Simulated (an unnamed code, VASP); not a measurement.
One calculation of InP, two programs

```
In P
1.0
     3.97590    0.00000    0.00000
    -1.98795    3.44323    0.00000
     0.00000    0.00000    8.70735
In P
3 3
Direct
  0.00000 0.50000 0.16667
  0.50000 0.50000 0.83333
  0.50000 0.00000 0.50000
  0.50000 0.50000 0.33333
  0.50000 0.00000 0.00000
  0.00000 0.50000 0.66667
```

Alike in both runs: task relaxation of cell and atoms; functional PBE; k mesh 6 × 6 × 2; occupations gaussian, width 0.1 eV; no spin polarisation.

```csv
,VASP,unnamed code
version,VASP 6.6.1,unnamed code
potentials or method,"VASP PAW PBE potentials, release 64 (In_d, P), cutoff 600 eV","scalar-relativistic, plane waves, PAW"
valence electrons in the cell,54,54
```

|  | VASP | unnamed code | unnamed code less VASP |
| --- | --- | --- | --- |
| gap on the k mesh at the Fermi level, each at its own relaxed structure (eV) | 0.19 | 0.20 | +0.011 |
| relaxed volume (Å³/atom) | 23.68 | 23.70 | +0.021 |
| relaxed cell length with the largest relative difference (Å) | 4.187 | 4.190 | +0.0030 |

Noted on VASP's run: the volume moved by over 15 %.

Time and hardware:

- unnamed code: 57 s of wall time on 1 thread of an Intel Xeon at 2.5 GHz (Skylake/Cascade Lake), started by `dft run input.yaml --threads 1 --pin off --max-ram 2560MiB --backend cpu --events-out ev --progress --plain --runs-dir out`.

Each time is that of a single run on a host shared with other jobs, which can slow it. The unnamed code's time covers its whole relaxation, of 5 steps. The unnamed code was a development build.
